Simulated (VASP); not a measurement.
A run of VASP 6.6.1 is set up as follows.

Contents of INCAR:

```
SYSTEM = Zn2SnN2
ALGO = Normal
EDIFF = 1E-6
ENCUT = 520
GGA = PE
ISIF = 2
ISMEAR = 0
LASPH = .TRUE.
LCHARG = .FALSE.
LREAL = .FALSE.
LWAVE = .FALSE.
NBANDS = 32
NELM = 100
PREC = Accurate
SIGMA = 0.1
```

File KPOINTS:

```
k-points
0
G
  4 4 4
  0 0 0
```

POSCAR

```
Zn2SnN2
1.0
    4.0971107300      0.0000000000      0.0000000000
    0.0000000000      4.2486005500      0.0000000000
    0.0000000000      0.0000000000      5.4879780400
Zn Sn N
2 1 2
Direct
    0.5000000000      0.5000000000      0.0000000000
    0.0000000000      0.5000000000      0.5000000000
    0.0000000000      0.0000000000      0.0000000000
    0.0000000000      0.5000000000      0.7817051200
    0.0000000000      0.5000000000      0.2182948800
```

Potentials or basis: VASP PAW PBE potentials, release 64 (Zn, Sn_d, N).

Launch:

```console
$ cat potpaw_PBE.64/Zn/POTCAR potpaw_PBE.64/Sn_d/POTCAR potpaw_PBE.64/N/POTCAR > POTCAR
$ mpirun -np 1 vasp_std > vasp.out
```

Estimate the band gap on the k mesh.

zero (bands 24 and 25 overlap by 0.63 eV).

Estimate the pressure.

16.0 GPa.

Forces in eV/Å, atoms in the order of the input:
```
Zn   0.000  0.000  0.000
Zn   0.000  0.000  0.000
Sn   0.000  0.000  0.000
N    0.000  0.000  9.378
N    0.000  0.000 -9.378
```

Caveat: the k points lie up to 0.38 Å⁻¹ apart, too coarse for converged energies and pressures of a metal; spin-orbit coupling is left out, which moves the levels of the heavy elements; forces of over 1 eV/Å act on the atoms, so gaps and moduli don't describe the material at rest.

Run time: the PBE single point behind this (5 atoms in its input) needed 63 s of wall time on one MPI rank of Intel Xeon Platinum 8375C (Ice Lake). The host was shared, so the time is rough.
